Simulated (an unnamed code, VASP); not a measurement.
Ga2P2H: VASP beside the unnamed code

```
Ga P H
1.0
     7.76242    0.00000    0.00000
    -3.88121    6.72245    0.00000
     0.00000    0.00000   18.39681
Ga P H
4 4 2
Direct
  0.16667 0.33333 0.23900
  0.16667 0.83333 0.23900
  0.66667 0.33333 0.23900
  0.66667 0.83333 0.23900
  0.33333 0.16667 0.21743
  0.33333 0.66667 0.21743
  0.83333 0.16667 0.21743
  0.83333 0.66667 0.21743
  0.84630 0.84630 0.31564
  0.65370 0.65370 0.31564
```

Alike in both runs: task single point; functional PBE; dispersion D3(BJ); k mesh 6 × 6 × 1; occupations gaussian, width 0.05 eV; no spin polarisation.

```csv
,VASP,unnamed code
version,VASP 6.6.1,unnamed code
potentials or method,"VASP PAW PBE potentials, release 64 (Ga_d, P, H)","scalar-relativistic, plane waves, PAW"
plane-wave cutoff (eV),400,420
valence electrons in the cell,74,74
```

The unnamed code gave:

```
gap on the k mesh at the Fermi level (eV)  : none
rms of the force components (eV/Å)         : 0.674
work function, face that differs most (eV) : 4.34
```

Question: What did VASP give for the same quantities?

Answer: gap on the k mesh at the Fermi level (eV): none; rms of the force components (eV/Å): 0.675; work function, face that differs most (eV): 4.34.

Atom by atom the forces differ by 0.005 eV/Å (rms over components). A gap of «none» marks a metal or a gap that the smearing closes. The unnamed code's warnings: structure snapped to symmetry.

How long it took:

|  | VASP | unnamed code |
| --- | --- | --- |
| wall time | not given | 16 s |
| run on | 1 core | 1 thread |
| processor | virtual AMD Turin | AMD EPYC 9R45 (Zen 5) |
| launch command | `mpirun -np 1 vasp_std > vasp.out` | `dft run input.yaml --threads 1 --pin off --max-ram 3072MiB --backend cpu --events-out ev --progress --plain --runs-dir out` |

Each run was timed once on a shared host, so it is rough. A run may also have computed things that aren't shown. The unnamed code was a development build.
